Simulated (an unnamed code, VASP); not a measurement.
MgTe: VASP beside the unnamed code

Contents of INCAR:

```
SYSTEM = MgTe
ALGO = Normal
EDIFF = 1E-7
EDIFFG = -0.01
ENCUT = 600
GGA = PS
GGA_COMPAT = .FALSE.
IBRION = 2
ISIF = 3
ISMEAR = -1
LASPH = .TRUE.
LCHARG = .FALSE.
LREAL = .FALSE.
LWAVE = .FALSE.
NELM = 120
NELMIN = 4
NSW = 60
PREC = Accurate
SIGMA = 0.05
```

The input KPOINTS:

```
k-points
0
G
  7 7 7
  0 0 0
```

Contents of POSCAR:

```
MgTe
1.0
    0.0000000000      3.2319988239      3.2319988239
    3.2319988239      0.0000000000      3.2319988239
    3.2319988239      3.2319988239      0.0000000000
Te Mg
1 1
Direct
    0.2500000000      0.2500000000      0.2500000000
    0.0000000000      0.0000000000      0.0000000000
```

The input input.yaml:

```yaml
crystal:
  lattice:
    - [0.0, 3.2319988239, 3.2319988239]
    - [3.2319988239, 0.0, 3.2319988239]
    - [3.2319988239, 3.2319988239, 0.0]
  atoms:
    - { symbol: Te, position: [0.25, 0.25, 0.25] }
    - { symbol: Mg, position: [0.0, 0.0, 0.0] }
hamiltonian:
  xc: pbesol
  pseudopotentials: { kind: paw }
kpoints:
  mp_grid: { grid: [7, 7, 7] }
scf:
  occupations: { method: fermi_dirac, width: 0.05 }
output:
  forces: true
  stress: true
  eigenvalues: true
  write_density: true
  write_potential: true
  elf: true
  volumetric_format: npy
relax:
  f_tol: 0.01
  max_steps: 40
  cell: { stress_tol: 0.05 }
```

Alike in both runs: task relaxation of cell and atoms; functional PBEsol; k mesh 7 × 7 × 7; occupations fermi-dirac, width 0.05 eV; no spin polarisation.

```csv
,VASP,unnamed code
version,VASP 6.6.1,unnamed code
potentials or method,"VASP PAW PBE potentials, release 64 (Te, Mg)",unnamed-code PAW
plane-wave cutoff (eV),600,420
valence electrons in the cell,8,26
```

```tsv
	VASP	unnamed code	unnamed code less VASP
gap on the k mesh at the Fermi level, each at its own relaxed structure (eV)	2.35	2.35	-0.002
relaxed volume (Å³/atom)	33.37	33.37	+0.004
relaxed cell length with the largest relative difference (Å)	4.553	4.553	+0.0002
```

VASP's potentials were made for PBE, not for PBEsol. VASP's potentials hold 8 valence electrons a cell and the unnamed code's 26, so a difference there can come from the potentials and not from the codes.

Neither program's run includes spin-orbit coupling. Noted on the unnamed code's run: odd divisions of the mesh miss points on the zone boundary, where band edges often lie, so the gap on the mesh can be too wide; the plane-wave basis is chosen anew once the cell has moved, so the energies of steps on either side of that aren't comparable.

Cost of the runs:

- unnamed code: 6.6 s of wall time on 2 threads of an Arm Neoverse V1, started by `dft run input.yaml --threads 2 --pin off --max-ram 5632MiB --backend cpu --events-out ev --progress --plain --runs-dir out`.

Each run was timed once on a shared host, so it is rough. The unnamed code's time covers its whole relaxation, of 4 steps. The unnamed code was a development build. These times show the scale of the cost.
